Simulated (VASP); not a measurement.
# LiGa (Imm2) in VASP: further runs

LiGa is run at these levels: LDA; tasks: single point.

Everything below comes from runs of VASP 6.6.1. Logs are shortened: lines on timing, memory, paths and dates and some standing lists are left out, and cuts for length are marked.

## (1) The cell of the first run

The structure is orthorhombic, space group Imm2 (No. 44). The conventional cell has a = 4.362 Å, b = 4.362 Å, c = 6.169 Å, α = 90.00°, β = 90.00°, γ = 90.00°. Within 3.5 Å of Li (site symmetry mm2) lie 4 Li at 2.67 to 2.68 Å and 10 Ga at 2.67 to 3.09 Å. Li (site symmetry mm2) has 4 Li at 2.67 to 2.68 Å and 10 Ga at 2.67 to 3.08 Å within 3.5 Å. Within 3.5 Å of Ga (site symmetry mm2) lie 10 Li at 2.67 to 3.09 Å and 4 Ga at 2.67 Å. Within 3.5 Å of Ga (site symmetry mm2) lie 10 Li at 2.67 to 3.08 Å and 4 Ga at 2.67 Å.

## (2) Single point, LDA

Contents of INCAR:

```
SYSTEM = LiGa
  PREC = Accurate
  ENCUT = 520
  EDIFF = 1E-7
  ISMEAR = 0
  SIGMA = 0.1
  LREAL = .FALSE.
  LASPH = .TRUE.
  NELM = 60
  ALGO = Normal
  ISIF = 2
  LWAVE = .FALSE.
  LCHARG = .FALSE.
  NBANDS = 24
```

Contents of KPOINTS:

```
regular mesh
0
G
  7 7 7
  0 0 0
```

Contents of POSCAR:

```
LiGa
1.0
    0.0000000000      3.0845000000      3.0845000000
    3.0845000000      0.0000000000      3.0845000000
    3.0845000000      3.0845000000      0.0000000000
Li Ga
2 2
Direct
    0.4983789917      0.5016210083      0.5016210083
    0.7500000000      0.7500000000      0.7500000000
    0.0000000000      0.0000000000      0.0000000000
    0.2500000000      0.2500000000      0.2500000000
```

Potentials or basis: VASP PAW LDA potentials, release 64 (Li_sv, Ga_d).

Launch:

```sh
$ cat potpaw_LDA.64/Li_sv/POTCAR potpaw_LDA.64/Ga_d/POTCAR > POTCAR
$ mpirun -np 1 vasp_std > vasp.out
```

OUTCAR:

```text
SYSTEM = LiGa
   PREC = Accurate
   ENCUT = 520
   EDIFF = 1E-7
   ISMEAR = 0
   LREAL = .FALSE.
   LASPH = .TRUE.
   NELM = 60
   ISIF = 2

 ion  position               nearest neighbor table
   1  0.498  0.502  0.502-   4 2.67   4 2.67   4 2.68   4 2.68
   2  0.750  0.750  0.750-   3 2.67   3 2.67   3 2.67   3 2.67
   3  0.000  0.000  0.000-   2 2.67   2 2.67   2 2.67   4 2.67   4 2.67   4 2.67   4 2.67   2 2.67

   4  0.250  0.250  0.250-   1 2.67   1 2.67   3 2.67   3 2.67   3 2.67   3 2.67   1 2.68   1 2.68

  LATTYP: Found a face centered cubic cell.
 ALAT       =     6.1690000000

  Lattice vectors:

 A1 = (   0.0000000000,   3.0845000000,   3.0845000000)
 A2 = (   3.0845000000,   0.0000000000,   3.0845000000)
 A3 = (   3.0845000000,   3.0845000000,   0.0000000000)

Analysis of symmetry for initial positions (statically):
=====================================================================
 Subroutine PRICEL returns:
 Original cell was already a primitive cell.

 Routine SETGRP: Setting up the symmetry group for a
 face centered cubic supercell.

 Subroutine GETGRP returns: Found  4 space group operations
 (whereof  4 operations were pure point group operations)
 out of a pool of 48 trial point group operations.

The static configuration has the point symmetry C_2v.

Analysis of symmetry for dynamics (positions and initial velocities):
=====================================================================
 Subroutine PRICEL returns:
 Original cell was already a primitive cell.

 Routine SETGRP: Setting up the symmetry group for a
 face centered cubic supercell.

 Subroutine GETGRP returns: Found  4 space group operations
 (whereof  4 operations were pure point group operations)
 out of a pool of 48 trial point group operations.

The dynamic configuration has the point symmetry C_2v.

 Subroutine INISYM returns: Found  4 space group operations
 (whereof  4 operations are pure point group operations),
 and found     1 'primitive' translations

----------------------------------------------------------------------------------------

                                     Primitive cell

  volume of cell :      58.6927

  direct lattice vectors                    reciprocal lattice vectors
     0.000000000  3.084500000  3.084500000    -0.162100827  0.162100827  0.162100827
     3.084500000  0.000000000  3.084500000     0.162100827 -0.162100827  0.162100827
     3.084500000  3.084500000  0.000000000     0.162100827  0.162100827 -0.162100827

[... 87 lines left out ...]
   EDIFF  = 0.1E-06   stopping-criterion for ELM
   LREAL  =      F    real-space projection
   EDIFFG = 0.1E-05   stopping-criterion for IOM
   NSW    =      0    number of steps for IOM
   IBRION =     -1    ionic relax: 0-MD 1-quasi-New 2-CG
   NFREE  =      0    steps in history (QN), initial steepest desc. (CG)
   ISIF   =      2    stress and relaxation
   ISYM   =      2    0-nonsym 1-usesym 2-fastsym
   POTIM  = 0.5000    time-step for ionic-motion
   TEBEG  =    0.0;   TEEND  =   0.0 temperature during run
   PSTRESS=    0.0 pullay stress
   NELECT =      32.0000    total number of electrons
   NUPDOWN=      -1.0000    fix difference up-down
   EMIN   =  10.00;   EMAX   =-10.00  energy-range for DOS
   EFERMI =   0.00;   METHOD = LEGACY
   ISMEAR =     0;   SIGMA  =   0.10  broadening in eV -4-tet -1-fermi 0-gaus
   EFERMI_NEDOS =   21; number of points for ismear=-14 and -15
   IALGO  =     38    algorithm
   IMIX   =      4    mixing-type and parameters
     AMIX     =   0.40;   BMIX     =  1.00
     AMIX_MAG =   1.60;   BMIX_MAG =  1.00
  volume/ion in A,a.u.               =      14.67        99.02
  Fermi-wavevector in a.u.,A,eV,Ry     =   1.337406  2.527332 24.336139  1.788656
  Thomas-Fermi vector in A             =   2.465957
   LORBIT       =      0    0 simple, 1 ext, 2 COOP (PROOUT), +10 PAW based schemes
   GGA     = CA    functional components
   LHFCALC =     F    Hartree Fock is set to
   AEXX    =    0.0000 exact exchange contribution
   IVDW    =     0    specifies the selected vdW correction
   LEPSILON=     F    determine dielectric tensor
   LRPA    =     F    only Hartree local field effects (RPA)
 non-spin polarized calculation
 Gauss-broadening in eV      SIGMA  =   0.10
  energy-cutoff  :      520.00
  volume of cell :       58.69
 maximum number of plane-waves:      1600
   NGX = 17   NGY = 17   NGZ = 17

 number of electron      31.9999983 magnetization

 Free energy of the ion-electron system (eV)
  ---------------------------------------------------
  ext. energy  EPLUGINS =         0.00000000
  ---------------------------------------------------
  free energy    TOTEN  =       -12.77006299 eV

  energy without entropy =      -12.76491353  energy(sigma->0) =      -12.76748826

 E-fermi :   5.3913     XC(G=0): -10.4242

 val. band max:        5.3183227947   @ k =   0.0000   0.4286   0.0000
 cond. band min:       5.4192112525   @ k =   0.4286   0.4286   0.0000
 fundamental gap:      0.1008884578
 Fermi energy:         5.3913090404

 k-point     1 :       0.0000    0.0000    0.0000
  band No.  band energies     occupation
      1     -41.0295      2.00000
      2     -40.9707      2.00000
      3     -10.3102      2.00000
      4     -10.3101      2.00000
      5     -10.3101      2.00000
      6     -10.2863      2.00000
[... 637 lines left out ...]
     23      13.4813      0.00000
     24      14.6998      0.00000

 [... further k-points ...]

------------------------ aborting loop because EDIFF is reached ----------------------------------------

  FORCE on cell =-STRESS in cart. coord.  units (eV):
  Direction    XX          YY          ZZ          XY          YZ          ZX
  --------------------------------------------------------------------------------------
  -------------------------------------------------------------------------------------
  Total       -0.9941600     -0.9941954     -0.9941954      0.0000000      0.0023360      0.0000000
  in kB      -27.1382945    -27.1392610    -27.1392610      0.0000000      0.0637674      0.0000000
  external PRESSURE =     -27.1389388 kB  Pullay stress =       0.0000000 kB

 VOLUME and BASIS-vectors are now :
 -----------------------------------------------------------------------------
  energy-cutoff  :      520.00
  volume of cell :       58.69
      direct lattice vectors                 reciprocal lattice vectors
     0.000000000  3.084500000  3.084500000    -0.162100827  0.162100827  0.162100827
     3.084500000  0.000000000  3.084500000     0.162100827 -0.162100827  0.162100827
     3.084500000  3.084500000  0.000000000     0.162100827  0.162100827 -0.162100827

 POSITION                                       TOTAL-FORCE (eV/Angst)
 -----------------------------------------------------------------------------------
      3.09450      3.08450      3.08450        -0.021104      0.000000      0.000000
      4.62675      4.62675      4.62675         0.009012     -0.000000     -0.000000
      0.00000      0.00000      0.00000         0.001345     -0.000000     -0.000000
      1.54225      1.54225      1.54225         0.010747     -0.000000     -0.000000
 -----------------------------------------------------------------------------------
    total drift:                                0.000334      0.000001      0.000001

  FREE ENERGIE OF THE ION-ELECTRON SYSTEM (eV)
  ---------------------------------------------------
  free  energy   TOTEN  =       -12.7700629890 eV

  energy  without entropy=      -12.7649135307  energy(sigma->0) =      -12.76748826
```

It took 70 s on 1 thread of AMD EPYC 7R13 (Zen 3), shared host; peak memory 0.17 GiB.

What came out:

```
Free energy            : -12.7701 eV
Largest force          : 0.021 eV/Å
Band gap on the k mesh : zero (bands 16 and 17 overlap by 0.57 eV)
```

Forces in eV/Å, atoms in the order of the input:
```
Li  -0.021  0.000  0.000
Li   0.009  0.000  0.000
Ga   0.001  0.000  0.000
Ga   0.011  0.000  0.000
```

Caveat: the cutoff is under 1.25 times the usual one of these potentials, so pressure, stress and relaxed cells hold a basis-set (Pulay) error.

## (3) Single point, LDA

Contents of INCAR:

```
SYSTEM = LiGa
PREC = Accurate
ENCUT = 520
EDIFF = 1E-6
ISMEAR = 0
SIGMA = 0.1
LREAL = .FALSE.
LASPH = .TRUE.
NELM = 100
ALGO = Normal
ISIF = 2
LWAVE = .FALSE.
LCHARG = .FALSE.
NBANDS = 24
```

KPOINTS is that of step 2.

Changes to POSCAR since step 2:

```diff
@@ -8,3 +8,3 @@
 Direct
-    0.4983789917      0.5016210083      0.5016210083
+    0.4967579835      0.5032420165      0.5032420165
     0.7500000000      0.7500000000      0.7500000000
```

Potentials or basis: VASP PAW LDA potentials, release 64 (Li_sv, Ga_d).

Launch:

```sh
$ cat potpaw_LDA.64/Li_sv/POTCAR potpaw_LDA.64/Ga_d/POTCAR > POTCAR
$ mpirun -np 1 vasp_std > vasp.out
```

OUTCAR:

```text
SYSTEM = LiGa
   PREC = Accurate
   ENCUT = 520
   EDIFF = 1E-6
   ISMEAR = 0
   LREAL = .FALSE.
   LASPH = .TRUE.
   NELM = 100
   ISIF = 2

 ion  position               nearest neighbor table
   1  0.497  0.503  0.503-   4 2.66   4 2.66   4 2.68   4 2.68
   2  0.750  0.750  0.750-   3 2.67   3 2.67   3 2.67   3 2.67
   3  0.000  0.000  0.000-   2 2.67   2 2.67   2 2.67   4 2.67   4 2.67   4 2.67   4 2.67   2 2.67

   4  0.250  0.250  0.250-   1 2.66   1 2.66   3 2.67   3 2.67   3 2.67   3 2.67   1 2.68   1 2.68

  LATTYP: Found a face centered cubic cell.
 ALAT       =     6.1690000000

  Lattice vectors:

 A1 = (   0.0000000000,   3.0845000000,   3.0845000000)
 A2 = (   3.0845000000,   0.0000000000,   3.0845000000)
 A3 = (   3.0845000000,   3.0845000000,   0.0000000000)

Analysis of symmetry for initial positions (statically):
=====================================================================
 Subroutine PRICEL returns:
 Original cell was already a primitive cell.

 Routine SETGRP: Setting up the symmetry group for a
 face centered cubic supercell.

 Subroutine GETGRP returns: Found  4 space group operations
 (whereof  4 operations were pure point group operations)
[... 171 lines left out ...]
 cond. band min:       5.4190520770   @ k =   0.4286   0.4286   0.0000
 fundamental gap:      0.1005987712
 Fermi energy:         5.3911509420

 k-point     1 :       0.0000    0.0000    0.0000
  band No.  band energies     occupation
      1     -41.0290      2.00000
      2     -40.9701      2.00000
      3     -10.3105      2.00000
      4     -10.3104      2.00000
      5     -10.3102      2.00000
      6     -10.2865      2.00000
[... 637 lines left out ...]
     23      13.4795      0.00000
     24      14.6983      0.00000

 [... further k-points ...]

------------------------ aborting loop because EDIFF is reached ----------------------------------------

  FORCE on cell =-STRESS in cart. coord.  units (eV):
  Direction    XX          YY          ZZ          XY          YZ          ZX
  --------------------------------------------------------------------------------------
  -------------------------------------------------------------------------------------
  Total       -0.9956451     -0.9958857     -0.9958857      0.0000000      0.0047089      0.0000000
  in kB      -27.1788341    -27.1854007    -27.1854007      0.0000000      0.1285414      0.0000000
  external PRESSURE =     -27.1832118 kB  Pullay stress =       0.0000000 kB

 VOLUME and BASIS-vectors are now :
 -----------------------------------------------------------------------------
  energy-cutoff  :      520.00
  volume of cell :       58.69
      direct lattice vectors                 reciprocal lattice vectors
     0.000000000  3.084500000  3.084500000    -0.162100827  0.162100827  0.162100827
     3.084500000  0.000000000  3.084500000     0.162100827 -0.162100827  0.162100827
     3.084500000  3.084500000  0.000000000     0.162100827  0.162100827 -0.162100827

 POSITION                                       TOTAL-FORCE (eV/Angst)
 -----------------------------------------------------------------------------------
      3.10450      3.08450      3.08450        -0.042320      0.000000      0.000000
      4.62675      4.62675      4.62675         0.018137     -0.000000     -0.000000
      0.00000      0.00000      0.00000         0.002682      0.000000      0.000000
      1.54225      1.54225      1.54225         0.021501      0.000000      0.000000
 -----------------------------------------------------------------------------------
    total drift:                                0.000348      0.000001      0.000001

  FREE ENERGIE OF THE ION-ELECTRON SYSTEM (eV)
  ---------------------------------------------------
  free  energy   TOTEN  =       -12.7697468113 eV

  energy  without entropy=      -12.7645986644  energy(sigma->0) =      -12.76717274
```

OSZICAR:

```text
N       E                     dE             d eps       ncg     rms          rms(c)
DAV:   1     0.187042573898E+03    0.18704E+03   -0.15512E+04  3216   0.217E+03
DAV:   2     0.115726119183E+02   -0.17547E+03   -0.16724E+03  3256   0.437E+02
DAV:   3    -0.109439934612E+02   -0.22517E+02   -0.22228E+02  4768   0.110E+02
DAV:   4    -0.128830830800E+02   -0.19391E+01   -0.19027E+01  4832   0.267E+01
DAV:   5    -0.129647746426E+02   -0.81692E-01   -0.81544E-01  4128   0.429E+00    0.234E+00
DAV:   6    -0.128069988504E+02    0.15778E+00   -0.30485E-01  4024   0.784E+00    0.113E+00
DAV:   7    -0.127742102072E+02    0.32789E-01   -0.40704E-02  4440   0.200E+00    0.332E-01
DAV:   8    -0.127697123024E+02    0.44979E-02   -0.82744E-03  5136   0.925E-01    0.661E-02
DAV:   9    -0.127697495116E+02   -0.37209E-04   -0.58484E-04  3904   0.149E-01    0.454E-02
DAV:  10    -0.127697486037E+02    0.90790E-06   -0.48758E-05  5408   0.694E-02    0.139E-02
DAV:  11    -0.127697470037E+02    0.16000E-05   -0.65474E-06  3592   0.404E-02    0.239E-03
DAV:  12    -0.127697468113E+02    0.19241E-06   -0.70999E-07  2680   0.108E-02
   1 F= -.12769747E+02 E0= -.12767173E+02  d E =-.514815E-02
```

stdout:

```text
POSCAR found type information on POSCAR LiGa
 POSCAR found :  2 types and       4 ions
 scaLAPACK will be used
 LDA part: xc-table for (Slater(with rela. corr.)+CA(PZ))
 , standard interpolation
 POSCAR, INCAR and KPOINTS ok, starting setup
 FFT: planning ... GRIDC
 FFT: planning ... GRID_SOFT
 FFT: planning ... GRID
 WAVECAR not read
 entering main loop
```

Wall time 60 s (1 thread of AMD EPYC 7R13 (Zen 3), shared host); peak memory 0.17 GiB.

Results:

| Item | Value |
| --- | --- |
| Free energy | -12.7697 eV |
| Largest force | 0.042 eV/Å |
| Band gap on the k mesh | zero (bands 16 and 17 overlap by 0.57 eV) |

Forces on the atoms (eV/Å):
```
Li  -0.042  0.000  0.000
Li   0.018  0.000  0.000
Ga   0.003  0.000  0.000
Ga   0.022  0.000  0.000
```

Caveat: the cutoff is under 1.25 times the usual one of these potentials, so pressure, stress and relaxed cells hold a basis-set (Pulay) error.

The gap in the log of VASP goes by the Fermi energy; the results here count the filled bands.